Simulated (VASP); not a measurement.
# Co3NiGe4 (R3) in VASP: single point with PBE

Aim: the single point of Co3NiGe4 with PBE.

Program: VASP 6.6.1. These are calculated values, not measurements. Logs are shortened: lines on timing, memory, paths and dates and some standing lists are left out, and cuts for length are marked.

## (1) The cell of the first run

The structure is trigonal, space group R3 (No. 146). The conventional cell has a = 6.577 Å, b = 6.577 Å, c = 8.078 Å, α = 90.00°, β = 90.00°, γ = 120.00°. Co (site symmetry 1) has 7 Ge at 2.38 to 2.62 Å and 2 Ni at 2.83 to 2.85 Å and 4 Co at 2.85 to 2.89 Å within 3.1 Å. Ni (site symmetry 3) has 7 Ge at 2.42 to 2.62 Å and 6 Co at 2.83 to 2.85 Å within 3.2 Å. Ge (site symmetry 3) has 6 Co at 2.42 to 2.61 Å and 1 Ni at 2.42 Å and 6 Ge at 2.87 to 2.91 Å within 3.2 Å. Within 3.1 Å of Ge (site symmetry 1) lie 5 Co at 2.38 to 2.62 Å and 2 Ni at 2.42 to 2.62 Å and 6 Ge at 2.87 to 2.91 Å.

## (2) Single point, PBE

The input, INCAR:

```
SYSTEM = Co3NiGe4
PREC = Accurate ; ENCUT = 520
EDIFF = 1E-7 ; ISMEAR = 0
SIGMA = 0.1 ; LREAL = .FALSE.
LASPH = .TRUE. ; NELM = 80
ALGO = Fast ; ISIF = 2
LWAVE = .FALSE. ; LCHARG = .FALSE.
GGA = PE ; NBANDS = 56
KPAR = 4
```

The input, KPOINTS:

```
regular mesh
0
G
  12 12 12
  0 0 0
```

The input, POSCAR:

```
Co3NiGe4
1.0
    3.2884844902      1.8986074057      2.6927073000
   -3.2884844902      1.8986074057      2.6927073000
    0.0000000000     -3.7972148113      2.6927073000
Co Ni Ge
3 1 4
Direct
    0.8601800000      0.3660710000      0.1350310000
    0.1350310000      0.8601800000      0.3660710000
    0.3660710000      0.1350310000      0.8601800000
    0.6372630000      0.6372630000      0.6372630000
    0.3371380000      0.3371380000      0.3371380000
    0.1610400000      0.6601300000      0.8431490000
    0.8431490000      0.1610400000      0.6601300000
    0.6601300000      0.8431490000      0.1610400000
```

Potentials or basis: VASP PAW PBE potentials, release 64 (Co, Ni, Ge_d).

Started as:

```
> cat potpaw_PBE.64/Co/POTCAR potpaw_PBE.64/Ni/POTCAR potpaw_PBE.64/Ge_d/POTCAR > POTCAR
> mpirun -np 4 vasp_std > vasp.out
```

OUTCAR:

```text
SYSTEM = Co3NiGe4
   PREC = Accurate
   ENCUT = 520
   EDIFF = 1E-7
   ISMEAR = 0
   LREAL = .FALSE.
   LASPH = .TRUE.
   NELM = 80
   ISIF = 2
   GGA = PE

 ion  position               nearest neighbor table
   1  0.860  0.366  0.135-   6 2.38   8 2.41   7 2.41   5 2.42   8 2.61   5 2.61   7 2.62   4 2.83
                             3 2.85   2 2.85   4 2.85   2 2.89   3 2.89
   2  0.135  0.860  0.366-   7 2.38   6 2.41   8 2.41   5 2.42   6 2.61   5 2.61   8 2.62   4 2.83
                             3 2.85   1 2.85   4 2.85   1 2.89   3 2.89
   3  0.366  0.135  0.860-   8 2.38   7 2.41   6 2.41   5 2.42   7 2.61   5 2.61   6 2.62   4 2.83
                             2 2.85   1 2.85   4 2.85   1 2.89   2 2.89
   4  0.637  0.637  0.637-   7 2.42   8 2.42   6 2.42   5 2.42   8 2.62   6 2.62   7 2.62   3 2.83
                             1 2.83   2 2.83   2 2.85   1 2.85   3 2.85
   5  0.337  0.337  0.337-   3 2.42   1 2.42   2 2.42   4 2.42   2 2.61   3 2.61   1 2.61   8 2.87
                             6 2.87   7 2.87   7 2.91   6 2.91   8 2.91
   6  0.161  0.660  0.843-   1 2.38   2 2.41   3 2.41   4 2.42   2 2.61   3 2.62   4 2.62   5 2.87
                             7 2.89   8 2.89   8 2.89   7 2.89   5 2.91
   7  0.843  0.161  0.660-   2 2.38   3 2.41   1 2.41   4 2.42   3 2.61   1 2.62   4 2.62   5 2.87
                             6 2.89   8 2.89   8 2.89   6 2.89   5 2.91
   8  0.660  0.843  0.161-   3 2.38   1 2.41   2 2.41   4 2.42   1 2.61   2 2.62   4 2.62   5 2.87
                             6 2.89   7 2.89   7 2.89   6 2.89   5 2.91

  LATTYP: Found a trigonal (rhomboedric) cell.
 ALAT       =     4.6550524086
 COS(alpha) =     0.0019037088

  Lattice vectors:

 A1 = (   3.2884844902,   1.8986074057,   2.6927073000)
 A2 = (  -3.2884844902,   1.8986074057,   2.6927073000)
 A3 = (   0.0000000000,  -3.7972148113,   2.6927073000)

Analysis of symmetry for initial positions (statically):
=====================================================================
 Subroutine PRICEL returns:
 Original cell was already a primitive cell.

 Routine SETGRP: Setting up the symmetry group for a
 trigonal (rhombohedral) supercell.

 Subroutine GETGRP returns: Found  3 space group operations
 (whereof  3 operations were pure point group operations)
 out of a pool of 12 trial point group operations.

The static configuration has the point symmetry C_3 .

Analysis of symmetry for dynamics (positions and initial velocities):
=====================================================================
 Subroutine PRICEL returns:
 Original cell was already a primitive cell.

 Routine SETGRP: Setting up the symmetry group for a
 trigonal (rhombohedral) supercell.

 Subroutine GETGRP returns: Found  3 space group operations
 (whereof  3 operations were pure point group operations)
 out of a pool of 12 trial point group operations.

The dynamic configuration has the point symmetry C_3 .

 Subroutine INISYM returns: Found  3 space group operations
 (whereof  3 operations are pure point group operations),
 and found     1 'primitive' translations

----------------------------------------------------------------------------------------

                                     Primitive cell

  volume of cell :     100.8722

  direct lattice vectors                    reciprocal lattice vectors
     3.288484490  1.898607406  2.692707300     0.152045722  0.087783639  0.123791150
    -3.288484490  1.898607406  2.692707300    -0.152045722  0.087783639  0.123791150
     0.000000000 -3.797214811  2.692707300     0.000000000 -0.175567278  0.123791150

  length of vectors
     4.655052409  4.655052409  4.655052409     0.214821130  0.214821130  0.214821130

  position of ions in fractional coordinates (direct lattice)
     0.860180000  0.366071000  0.135031000
     0.135031000  0.860180000  0.366071000
     0.366071000  0.135031000  0.860180000
     0.637263000  0.637263000  0.637263000
     0.337138000  0.337138000  0.337138000
     0.161040000  0.660130000  0.843149000
     0.843149000  0.161040000  0.660130000
     0.660130000  0.843149000  0.161040000

  ion indices of the primitive-cell ions
   primitive index   ion index
                 1           1
                 2           2
                 3           3
                 4           4
                 5           5
                 6           6
                 7           7
                 8           8

----------------------------------------------------------------------------------------

 KPOINTS: regular mesh

Automatic generation of k-mesh.
 Grid dimensions read from file:
 generate k-points for:   12   12   12

 Generating k-lattice:

  Cartesian coordinates                     Fractional coordinates (reciprocal lattice)
     0.012670477  0.007315303  0.010315929     0.083333333 -0.000000000 -0.000000000
    -0.012670477  0.007315303  0.010315929    -0.000000000  0.083333333 -0.000000000
     0.000000000 -0.014630606  0.010315929     0.000000000  0.000000000  0.083333333

  Length of vectors
     0.017901761  0.017901761  0.017901761

  Shift w.r.t. Gamma in fractional coordinates (k-lattice)
     0.000000000  0.000000000  0.000000000

 Subroutine IBZKPT returns following result:
 ===========================================

 Found    294 irreducible k-points:

 Following reciprocal coordinates:
            Coordinates               Weight
  0.000000  0.000000  0.000000      1.000000
  0.083333 -0.000000  0.000000      6.000000
  0.166667 -0.000000 -0.000000      6.000000
  0.250000  0.000000  0.000000      6.000000
  0.333333 -0.000000 -0.000000      6.000000
  0.416667 -0.000000  0.000000      6.000000
[... 16 lines left out ...]
 -0.250000  0.083333  0.000000      6.000000
  0.250000  0.000000 -0.083333      6.000000
 [... further k-points ...]
   k-points           NKPTS =    294   k-points in BZ     NKDIM =    294   number of bands    NBANDS=     56
   number of dos      NEDOS =    301   number of ions     NIONS =      8
   total plane-waves  NPLWV =  46656
   dimension x,y,z NGX =    36 NGY =   36 NGZ =   36
   dimension x,y,z NGXF=    72 NGYF=   72 NGZF=   72
   ions per type =               3   1   4
   NGX,Y,Z   is equivalent  to a cutoff of  12.86, 12.86, 12.86 a.u.
   NGXF,Y,Z  is equivalent  to a cutoff of  25.71, 25.71, 25.71 a.u.
 SYSTEM =  Co3NiGe4
   PREC   = accura    normal or accurate (medium, high low for compatibility)
   ISTART =      0    job   : 0-new  1-cont  2-samecut
   ICHARG =      2    charge: 1-file 2-atom 10-const
   ISPIN  =      1    spin polarized calculation?
   LNONCOLLINEAR =      F non collinear calculations
   LSORBIT =      F    spin-orbit coupling
   LASPH  =      T    aspherical Exc in radial PAW
   ENCUT  =  520.0 eV  38.22 Ry    6.18 a.u.   8.66  8.66  8.66*2*pi/ulx,y,z
   NELM   =     80;   NELMIN=  2; NELMDL= -5     # of ELM steps
   EDIFF  = 0.1E-06   stopping-criterion for ELM
   LREAL  =      F    real-space projection
   EDIFFG = 0.1E-05   stopping-criterion for IOM
   NSW    =      0    number of steps for IOM
   IBRION =     -1    ionic relax: 0-MD 1-quasi-New 2-CG
   NFREE  =      0    steps in history (QN), initial steepest desc. (CG)
   ISIF   =      2    stress and relaxation
   ISYM   =      2    0-nonsym 1-usesym 2-fastsym
   POTIM  = 0.5000    time-step for ionic-motion
   TEBEG  =    0.0;   TEEND  =   0.0 temperature during run
   PSTRESS=    0.0 pullay stress
   NELECT =      93.0000    total number of electrons
   NUPDOWN=      -1.0000    fix difference up-down
   EMIN   =  10.00;   EMAX   =-10.00  energy-range for DOS
   EFERMI =   0.00;   METHOD = LEGACY
   ISMEAR =     0;   SIGMA  =   0.10  broadening in eV -4-tet -1-fermi 0-gaus
   EFERMI_NEDOS =   21; number of points for ismear=-14 and -15
   IALGO  =     68    algorithm
   IMIX   =      4    mixing-type and parameters
     AMIX     =   0.40;   BMIX     =  1.00
     AMIX_MAG =   1.60;   BMIX_MAG =  1.00
  volume/ion in A,a.u.               =      12.61        85.09
  Fermi-wavevector in a.u.,A,eV,Ry     =   1.593353  3.011001 34.542118  2.538774
  Thomas-Fermi vector in A             =   2.691596
   LORBIT       =      0    0 simple, 1 ext, 2 COOP (PROOUT), +10 PAW based schemes
   GGA     = PE    functional components
   LHFCALC =     F    Hartree Fock is set to
   AEXX    =    0.0000 exact exchange contribution
   IVDW    =     0    specifies the selected vdW correction
   LEPSILON=     F    determine dielectric tensor
   LRPA    =     F    only Hartree local field effects (RPA)
 non-spin polarized calculation
 RMM-DIIS sequential band-by-band and
 Gauss-broadening in eV      SIGMA  =   0.10
  energy-cutoff  :      520.00
  volume of cell :      100.87
 maximum number of plane-waves:      2800
   NGX = 17   NGY = 17   NGZ = 17

 number of electron      92.9999962 magnetization

 Free energy of the ion-electron system (eV)
  ---------------------------------------------------
  ext. energy  EPLUGINS =         0.00000000
  ---------------------------------------------------
  free energy    TOTEN  =       -46.24969495 eV

  energy without entropy =      -46.22973199  energy(sigma->0) =      -46.23971347

 E-fermi :  10.1814     XC(G=0): -12.9833

 val. band max:       10.1794343896   @ k =  -0.1667   0.1667   0.0833
 cond. band min:      10.1835544353   @ k =  -0.4167   0.5000   0.1667
 fundamental gap:      0.0041200457
 Fermi energy:        10.1814313398

 k-point     1 :       0.0000    0.0000    0.0000
  band No.  band energies     occupation
      1     -14.9134      2.00000
      2     -14.8981      2.00000
      3     -14.8981      2.00000
      4     -14.8800      2.00000
      5     -14.8556      2.00000
      6     -14.8556      2.00000
[... 48 lines left out ...]
     55      13.2407      0.00000
     56      14.3663      0.00000

 k-point     2 :       0.0833   -0.0000    0.0000
  band No.  band energies     occupation
      1     -14.9134      2.00000
      2     -14.8993      2.00000
      3     -14.8969      2.00000
      4     -14.8790      2.00000
      5     -14.8566      2.00000
      6     -14.8544      2.00000
[... 48 lines left out ...]
     55      13.3118      0.00000
     56      14.6528      0.00000

 k-point     3 :       0.1667   -0.0000   -0.0000
  band No.  band energies     occupation
      1     -14.9131      2.00000
      2     -14.9003      2.00000
      3     -14.8956      2.00000
      4     -14.8770      2.00000
      5     -14.8582      2.00000
      6     -14.8523      2.00000
[... 1172 lines left out ...]
 k-point    23 :      -0.2500    0.0833    0.0000
  band No.  band energies     occupation
      1     -14.9111      2.00000
      2     -14.9015      2.00000
      3     -14.8951      2.00000
      4     -14.8768      2.00000
      5     -14.8590      2.00000
      6     -14.8515      2.00000
[... 48 lines left out ...]
     55      14.1664      0.00000
     56      14.9745      0.00000

 k-point    24 :       0.2500    0.0000   -0.0833
  band No.  band energies     occupation
      1     -14.9113      2.00000
      2     -14.9008      2.00000
      3     -14.8961      2.00000
      4     -14.8750      2.00000
      5     -14.8612      2.00000
      6     -14.8503      2.00000
[... 48 lines left out ...]
     55      14.1537      0.00000
     56      14.8526      0.00000

 [... further k-points ...]

------------------------ aborting loop because EDIFF is reached ----------------------------------------

  FORCE on cell =-STRESS in cart. coord.  units (eV):
  Direction    XX          YY          ZZ          XY          YZ          ZX
  --------------------------------------------------------------------------------------
  -------------------------------------------------------------------------------------
  Total        0.0478763      0.0478763      0.0549034     -0.0000002      0.0000000      0.0000000
  in kB        0.7604315      0.7604315      0.8720446     -0.0000030      0.0000000      0.0000000
  external PRESSURE =       0.7976359 kB  Pullay stress =       0.0000000 kB

 VOLUME and BASIS-vectors are now :
 -----------------------------------------------------------------------------
  energy-cutoff  :      520.00
  volume of cell :      100.87
      direct lattice vectors                 reciprocal lattice vectors
     3.288484490  1.898607406  2.692707300     0.152045722  0.087783639  0.123791150
    -3.288484490  1.898607406  2.692707300    -0.152045722  0.087783639  0.123791150
     0.000000000 -3.797214811  2.692707300     0.000000000 -0.175567278  0.123791150

 POSITION                                       TOTAL-FORCE (eV/Angst)
 -----------------------------------------------------------------------------------
      1.62487      1.81543      3.66553         0.000364     -0.011130     -0.003965
     -2.38464      0.49946      3.66553         0.009456      0.005881     -0.003965
      0.75977     -2.31489      3.66553        -0.009821      0.005249     -0.003965
      0.00000      0.00000      5.14789         0.000000      0.000000      0.008972
      0.00000      0.00000      2.72344         0.000000     -0.000000     -0.004274
     -1.64125     -1.64254      4.48152        -0.001206     -0.004760      0.002399
      2.24310     -0.60009      4.48152         0.004725      0.001335      0.002399
     -0.60186      2.24263      4.48152        -0.003519      0.003425      0.002399
 -----------------------------------------------------------------------------------
    total drift:                               -0.000000      0.000025      0.003151

  FREE ENERGIE OF THE ION-ELECTRON SYSTEM (eV)
  ---------------------------------------------------
  free  energy   TOTEN  =       -46.2496949474 eV

  energy  without entropy=      -46.2297319861  energy(sigma->0) =      -46.23971347
```

Wall time 25 min (4 MPI ranks of Oxide Virtual Turin-like, shared host); peak memory 1.3 GiB.

Results:

```
Free energy            : -46.2497 eV
Pressure               : 0.1 GPa
Largest force          : 0.012 eV/Å
Band gap on the k mesh : zero (an odd number of electrons rules out a gap without spin polarisation)
```

Forces in eV/Å, atoms in the order of the input:
```
Co   0.000 -0.011 -0.004
Co   0.009  0.006 -0.004
Co  -0.010  0.005 -0.004
Ni   0.000  0.000  0.009
Ge   0.000  0.000 -0.004
Ge  -0.001 -0.005  0.002
Ge   0.005  0.001  0.002
Ge  -0.004  0.003  0.002
```

Caveat: an odd number of electrons without spin polarisation forces a metal; a magnetic or distorted state may lie lower; the run has no spin polarisation. Spin polarisation is off, so any magnetic state and its effect on volume and gap are missing.
